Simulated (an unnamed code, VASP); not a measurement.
Two plane-wave programs on HC4

```
C H
1.0
     2.51730    0.00000    0.00000
    -1.25865    2.18005    0.00000
     0.00000    0.00000   22.96000
C H
8 2
Direct
  0.00000 0.00000 0.35495
  0.66667 0.33333 0.37622
  0.66667 0.33333 0.44388
  0.33333 0.66667 0.46630
  0.33333 0.66667 0.53370
  0.00000 0.00000 0.55612
  0.00000 0.00000 0.62378
  0.66667 0.33333 0.64505
  0.66667 0.33333 0.69336
  0.00000 0.00000 0.30664
```

Alike in both runs: functional PBE; k mesh 12 × 12 × 1; occupations gaussian, width 0.03 eV; no spin polarisation.

The unnamed code relaxed the structure, and its values are those at the end. VASP's run is a single point on that final structure, the one shown.

```csv
,VASP,unnamed code
version,VASP 6.6.1,unnamed code
potentials or method,"VASP PAW PBE potentials, release 64 (C, H)","scalar-relativistic, plane waves, PAW"
plane-wave cutoff (eV),520,420
valence electrons in the cell,34,34
```

|  | VASP | unnamed code | unnamed code less VASP |
| --- | --- | --- | --- |
| gap on the k mesh at the Fermi level (eV) | 2.77 | 2.77 | -0.003 |
| least direct gap on the mesh (eV) | 2.77 | 2.77 | -0.003 |
| rms of the force components (eV/Å) | 0.007 | 0.000 | -0.0070 |

The unnamed code's warnings: structure snapped to symmetry.

Cost of the runs:

- unnamed code: 35 s of wall time on 2 threads of an Arm Neoverse N1, started by `dft run input.yaml --threads 2 --pin off --max-ram 5120MiB --backend cpu --events-out ev --progress --plain --runs-dir out`.

Each time is that of a single run on a shared host, so it is rough. The unnamed code's time covers its whole relaxation, of 5 steps. The unnamed code was a development build. These times show the scale of the cost.
